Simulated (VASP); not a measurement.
**YMg3: single point with LDA**

YMg3:

```xyz
4
Lattice="6.1887 0.0000 0.0000 0.0000 6.1887 0.0000 0.0000 0.0000 6.1887" Properties=species:S:1:pos:R:3 pbc="T T T"
Y     0.0000    0.0000    0.0000
Mg    3.0943    0.0000    0.0000
Mg    0.0000    0.0000    3.0943
Mg    0.0000    3.0943    0.0000
```

```yaml
Program: VASP 6.6.1
Task: single point
Functional: LDA
Potentials_or_basis: VASP PAW LDA potentials, release 64 (Y_sv, Mg)
Cutoff: 600 eV
k_mesh: 4 × 4 × 4
Occupations: methfessel-paxton, width 0.1 eV
Spin: no spin polarisation
```

```
Pressure               : -0.1 GPa
Band gap on the k mesh : zero (an odd number of electrons rules out a gap without spin polarisation)
```

Levels at points of the mesh, in eV from the Fermi level:
| k point | band 4 | band 5 | band 6 | band 7 | band 8 | band 9 | band 10 | band 11 | band 12 | band 13 |
| --- | --- | --- | --- | --- | --- | --- | --- | --- | --- | --- |
| (0.00, 0.00, 0.00) | -23.27 | -3.98 | -1.56 | -1.56 | 0.41 | 0.41 | 0.41 | 0.97 | 0.97 | 0.97 |
| (0.50, 0.00, 0.00) | -23.27 | -3.51 | -2.16 | -1.47 | -0.05 | 0.42 | 0.42 | 0.83 | 0.83 | 1.00 |
| (0.50, 0.50, 0.00) | -23.27 | -2.92 | -1.90 | -1.90 | -0.47 | -0.44 | 0.31 | 0.48 | 0.48 | 1.34 |
| (0.50, 0.50, 0.50) | -23.27 | -1.85 | -1.64 | -1.64 | -1.64 | -0.33 | -0.33 | -0.33 | 0.33 | 0.33 |

Run time: 43 s on 1 thread of Intel Xeon 8481C (shared host), peak memory 0.31 GiB.
